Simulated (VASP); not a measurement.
Here is a VASP 6.6.1 calculation.

The input INCAR:

```
PREC     = Accurate       # precision mode
ENCUT    = 500            # plane-wave cutoff, eV
EDIFF    = 1E-6           # SCF threshold, eV
ISMEAR   = -1             # smearing method
SIGMA    = 0.1            # smearing width, eV
LREAL    = F              # projectors in reciprocal space
LASPH    = T              # aspherical terms in the spheres
NELM     = 120            # most SCF steps
ALGO     = Normal         # electronic algorithm
ISIF     = 2              # what is computed and relaxed
LWAVE    = F              # write WAVECAR
LCHARG   = F              # write CHGCAR
NBANDS   = 21             # bands
GGA_COMPAT= F
```

File KPOINTS:

```
regular mesh
0
Gamma
  13 13 13
```

POSCAR

```
Ru
1.0
    0.0000000000      2.6781447146      2.6781447146
    2.6781447146      0.0000000000      2.6781447146
    2.6781447146      2.6781447146      0.0000000000
Ru
2
Direct
   -0.1250000000     -0.1250000000     -0.1250000000
    0.1250000000      0.1250000000      0.1250000000
```

Potentials or basis: VASP PAW LDA potentials, release 64 (Ru_pv).

Run with:

```bash
$ cat potpaw_LDA.64/Ru_pv/POTCAR > POTCAR
$ mpirun -np 1 vasp_std > vasp.out
```

(1) What does it give for the pressure?

(2) What does it give for the band gap on the k mesh?

Answers

(1) 0.9 GPa.

(2) zero (bands 14 and 15 overlap by 1.02 eV).

Time and hardware: the LDA single point behind this (2 atoms in its input) took 48 s of wall time on one MPI rank of Intel Xeon 8481C. The host was shared with other jobs, which can slow a run.
